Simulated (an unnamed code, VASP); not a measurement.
# Two plane-wave programs on Hg

File POSCAR:

```
Hg
1.0
    3.0484575240      0.0000000000      0.0000000000
    0.0000000000      3.0484575240      0.0000000000
    0.0000000000      0.0000000000      3.0484575240
Hg
1
Direct
    0.0000000000      0.0000000000      0.0000000000
```

The input INCAR.step1:

```
SYSTEM = Hg
ALGO = Normal
EDIFF = 1E-4
ENCUT = 520
GGA = PE
ISMEAR = -1
LASPH = .TRUE.
LCHARG = .FALSE.
LREAL = .FALSE.
LWAVE = .TRUE.
NBANDS = 12
NELM = 60
PREC = Accurate
SIGMA = 0.1
```

Contents of INCAR.step2:

```
SYSTEM = Hg
ALGO = Normal
EDIFF = 1E-6
ENCUT = 520
ISIF = 2
ISMEAR = -1
ISTART = 1
LASPH = .TRUE.
LCHARG = .TRUE.
LELF = .TRUE.
LMIXTAU = .TRUE.
LREAL = .FALSE.
LVHAR = .TRUE.
LWAVE = .FALSE.
METAGGA = R2SCAN
NBANDS = 12
NELM = 60
PREC = Accurate
SIGMA = 0.1
```

The input KPOINTS:

```
k-points
0
G
  12 12 12
  0 0 0
```

Input for the unnamed code:

```yaml
crystal:
  lattice:
    - [3.048457524, 0.0, 0.0]
    - [0.0, 3.048457524, 0.0]
    - [0.0, 0.0, 3.048457524]
  atoms:
    - { symbol: Hg, position: [0.0, 0.0, 0.0] }
hamiltonian:
  xc: r2scan
  pseudopotentials:
    kind: paw
    paw:
      Hg: "pseudopotentials/Hg.paw"
basis:
  ecutwfc: 500
  fft_grid_basis: typed
kpoints:
  mp_grid: { grid: [12, 12, 12], shift: [0, 0, 0] }
magnetization:
  spin_polarized: false
scf:
  occupations: { method: fermi_dirac, width: 0.1 }
  lower_state_search: "off"
output:
  stress: true
  write_density: true
  write_potential: true
  elf: true
  volumetric_format: npy
```

Alike in both runs: task single point; functional r2SCAN; k mesh 12 × 12 × 12; occupations fermi-dirac, width 0.1 eV; no spin polarisation.

|  | VASP | unnamed code |
| --- | --- | --- |
| version | VASP 6.6.1 | unnamed code |
| potentials or method | VASP PAW PBE potentials, release 64 (Hg) | plane waves (500 eV) with PAW, scalar-relativistic |
| plane-wave cutoff (eV) | 520 | 500 |
| valence electrons in the cell | 12 | 20 |

|  | VASP | unnamed code | unnamed code less VASP |
| --- | --- | --- | --- |
| pressure (GPa) | -0.6 | -0.9 | -0.30 |

VASP's potentials were made for PBE, not for r2SCAN. VASP's potentials hold 12 valence electrons a cell and the unnamed code's 20, so a difference there can come from the potentials and not from the codes.

Neither program's run includes spin-orbit coupling.

Time and hardware:

|  | unnamed code | VASP |
| --- | --- | --- |
| wall time | 8.7 s | not given |
| run on | 1 thread | 1 core |
| processor | Intel Xeon Platinum 8259CL (Skylake/Cascade Lake) | Intel Xeon 6975P-C (Granite Rapids) |
| launch command | `dft run input.yaml --threads 1 --pin off --max-ram 3584MiB --backend cpu --events-out ev --progress --plain --runs-dir out` | `mpirun -np 1 vasp_std > vasp.out` |

Each time is that of a single run on a shared host, so it is rough. A time includes anything else that the run computed. The unnamed code was a development build.
